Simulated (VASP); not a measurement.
The system is MnSi.

```
CELL_PARAMETERS angstrom
4.54800 0.00000 0.00000
0.00000 4.54800 0.00000
0.00000 0.00000 4.54800
ATOMIC_POSITIONS crystal
Mn 0.13800 0.13800 0.13800
Mn 0.36200 0.86200 0.63800
Mn 0.63800 0.36200 0.86200
Mn 0.86200 0.63800 0.36200
Si 0.84600 0.84600 0.84600
Si 0.65400 0.15400 0.34600
Si 0.34600 0.65400 0.15400
Si 0.15400 0.34600 0.65400
```

| Quantity | Value |
| --- | --- |
| Program | VASP 6.6.1 |
| Task | relaxation of cell and atoms |
| Functional | PBEsol |
| Potentials or basis | VASP PAW PBE potentials, release 64 (Mn_pv, Si) |
| Cutoff | 600 eV |
| k mesh | 8 × 8 × 8 |
| Occupations | gaussian, width 0.05 eV |
| Spin | no spin polarisation |

At the start: pressure -13.3 GPa; volume 11.76 Å³/atom.

**Question.** How do energy, volume and symmetry change on relaxing?

**Answer.** Over 19 steps the energy falls by 31.2 meV/atom and the volume is 11.05 Å³/atom (-6.0 %); space group P2_13 (No. 198, to 0.1 Å) before and after.

Step by step:
```
step  energy change (eV)  largest force (eV/Å)  pressure (GPa)  volume (Å³)
   1              0.0000                0.2318          -13.27        94.07
   2              0.2505                0.5562           24.25        81.43
   3             -0.2492                0.0471           -0.32        88.55
   4             -0.2493                0.0541           -0.03        88.44
   5             -0.2492                0.0607            0.28        88.33
   6             -0.2494                0.0015           -0.36        88.54
   7             -0.2495                0.0229           -0.18        88.47
   8             -0.2496                0.0062            0.03        88.38
   9             -0.2496                0.0046            0.10        88.40
  10             -0.2496                0.0052            0.06        88.41
  11             -0.2496                0.0032           -0.14        88.43
  12             -0.2496                0.0029           -0.21        88.41
  13             -0.2496                0.0044           -0.09        88.41
  14             -0.2496                0.0055           -0.02        88.41
  15             -0.2496                0.0032           -0.05        88.41
  16             -0.2496                0.0023           -0.04        88.40
  17             -0.2496                0.0033           -0.03        88.40
  18             -0.2496                0.0022           -0.04        88.40
  19             -0.2496                0.0015           -0.03        88.39
```

Final structure:
```
Mn Si
1.0
     4.45454    0.00000    0.00000
     0.00000    4.45454    0.00000
     0.00000    0.00000    4.45454
Mn Si
4 4
Cartesian
  0.6139 0.6139 0.6139
  1.6134 3.8406 2.8412
  2.8412 1.6134 3.8406
  3.8406 2.8412 1.6134
  3.7673 3.7673 3.7673
  2.9145 0.6872 1.5400
  1.5400 2.9145 0.6872
  0.6872 1.5400 2.9145
```

Caveat: the PAW data sets were made with another functional, which shifts forces and pressure a little; the run has no spin polarisation.

The PBEsol cell relaxation behind this (8 atoms in its input) needed 61 min on one MPI rank of Intel Xeon 8259CL. Command: `mpirun -np 1 vasp_std > vasp.out`. The host was shared with other jobs.
